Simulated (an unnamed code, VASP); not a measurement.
# Sn3Se: VASP beside the unnamed code

```
Sn Se
1.0
     1.93567    4.83917    4.83917
     4.83917    1.93567    4.83917
     4.83917    4.83917    1.93567
Sn Se
3 1
Direct
  0.25000 0.25000 0.25000
  0.75000 0.75000 0.75000
  0.50000 0.50000 0.50000
  0.00000 0.00000 0.00000
```

Alike in both runs: task single point; functional PBEsol; k mesh 12 × 12 × 12; occupations gaussian, width 0.15 eV; no spin polarisation.

|  | VASP | unnamed code |
| --- | --- | --- |
| version | VASP 6.6.1 | unnamed code |
| potentials or method | VASP PAW PBE potentials, release 64 (Sn_d, Se) | scalar-relativistic, plane waves, PAW |
| plane-wave cutoff (eV) | 520 | 420 |
| valence electrons in the cell | 48 | 58 |

|  | VASP | unnamed code | unnamed code less VASP |
| --- | --- | --- | --- |
| gap on the k mesh at the Fermi level (eV) | none | none | - |
| pressure (GPa) | 5.6 | 5.6 | 0.00 |
| traceless stress, the component that is largest in VASP (GPa) | 0.26 | 0.26 | -0.001 |
| rms of the force components (eV/Å) | 0.056 | 0.059 | +0.0027 |

VASP's potentials were made for PBE, not for PBEsol. Atom by atom the forces differ by 0.003 eV/Å (rms over components). A gap of «none» marks a metal or a gap that the smearing closes. VASP's potentials hold 48 valence electrons a cell and the unnamed code's 58, so a difference there can come from the potentials and not from the codes.

Cost of the runs:

|  | VASP | unnamed code |
| --- | --- | --- |
| wall time | not given | 22 s |
| run on | 1 core | 1 thread |
| processor | Intel Xeon 8259CL | Intel Xeon 6975P-C (Granite Rapids) |
| launch command | `mpirun -np 1 vasp_std > vasp.out` | `dft run input.yaml --threads 1 --pin off --max-ram 2560MiB --backend cpu --events-out ev --progress --plain --runs-dir out` |

Each time is that of a single run on a shared host, so it is rough. A time includes anything else that the run computed. The unnamed code was a development build.
